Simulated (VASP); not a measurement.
A run of VASP 6.6.1 is set up as follows.

INCAR

```
SYSTEM = Ti3Si
  PREC = Accurate
  ENCUT = 450
  EDIFF = 1E-7
  ISMEAR = 0
  SIGMA = 0.1
  LREAL = .FALSE.
  LASPH = .TRUE.
  NELM = 120
  ALGO = Normal
  ISIF = 2
  LWAVE = .FALSE.
  LCHARG = .FALSE.
  LDIPOL = .TRUE.
  IDIPOL = 3
  DIPOL = 0.5 0.5 0.360
  GGA = PE
  IBRION = 2
  NSW = 36
  EDIFFG = -0.025
  GGA_COMPAT = .FALSE.
  NELMIN = 4
  NELMDL = -8
```

Contents of KPOINTS:

```
Automatic mesh
0
G
  9 9 1
  0 0 0
```

File POSCAR:

```
Ti3Si
1.0
    2.9075446931      0.0000000000      0.0000000000
    0.0000000000      2.9075446931      0.0000000000
    0.0000000000      0.0000000000     19.3059825779
Ti Si
3 1
Selective dynamics
Direct
    0.5000000000      0.5000000000      0.2071896617  F F F
    0.0000000000      0.0000000000      0.3057583565  F F F
    0.5000000000      0.5000000000      0.4043297225  F F F
    0.8333333333      0.8333333333      0.5210065660  F F T
```

Potentials or basis: VASP PAW PBE potentials, release 64 (Ti_sv, Si).

Command:

```sh
$ cat potpaw_PBE.64/Ti_sv/POTCAR potpaw_PBE.64/Si/POTCAR > POTCAR
$ mpirun -np 1 vasp_std > vasp.out
```

(1) What does it give for the band gap on the k mesh?

(2) Estimate the energy gained by relaxing.

Results:

(1) zero (bands 20 and 21 overlap by 0.18 eV).

(2) 0.8 meV/atom.

The PBE relaxation behind this (4 atoms in its input) took 4.4 min (wall time) on one MPI rank of Intel Xeon Platinum 8488C (Sapphire Rapids). The host was shared with other jobs.
